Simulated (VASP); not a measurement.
Input of a VASP 6.6.1 run:

File INCAR:

```
  PREC = Accurate
  ENCUT = 520
  EDIFF = 1E-6
  ISMEAR = 0
  SIGMA = 0.15
  LREAL = False
  LASPH = True
  NELM = 100
  ALGO = Fast
  ISIF = 2
  LWAVE = False
  LCHARG = False
  GGA = PS
  NBANDS = 44
```

Contents of KPOINTS:

```
regular mesh
0
Gamma
  12 12 12
```

Contents of POSCAR:

```
CoSn
1.0
    5.0564916810      0.0000000000      0.0000000000
   -2.5282458405      4.3790502497      0.0000000000
    0.0000000000      0.0000000000      4.4419329658
Co Sn
3 3
Direct
    0.0000000000      0.5000000000      0.0000000000
    0.5000000000      0.5000000000      0.0000000000
    0.5000000000      0.0000000000      0.0000000000
    0.6666666667      0.3333333333      0.5000000000
    0.3333333333      0.6666666667      0.5000000000
    0.0000000000      0.0000000000      0.0000000000
```

Potentials or basis: VASP PAW PBE potentials, release 64 (Co, Sn_d).

Launch:

```bash
$ cat potpaw_PBE.64/Co/POTCAR potpaw_PBE.64/Sn_d/POTCAR > POTCAR
$ mpirun -np 1 vasp_std > vasp.out
```

Predict the band gap on the k mesh.

zero (an odd number of electrons rules out a gap without spin polarisation).

What does it give for the pressure?

1.4 GPa.

Stress tensor (GPa, compression positive):
```
  7.87   0.00   0.00
  0.00   7.87   0.00
  0.00   0.00 -11.47
```

Caveat: the stress differs along the axes, from -11 to 8 GPa; the PAW data sets were made with another functional, which shifts forces and pressure a little; spin-orbit coupling is left out, which moves the levels of the heavy elements; the run has no spin polarisation. Spin polarisation is off, so any magnetic state and its effect on volume and gap are missing.

The PBEsol single point behind this (6 atoms in its input) took 5.4 min of wall time on one MPI rank of Intel Xeon 6975P-C (Granite Rapids). The host was shared, so the time is rough.
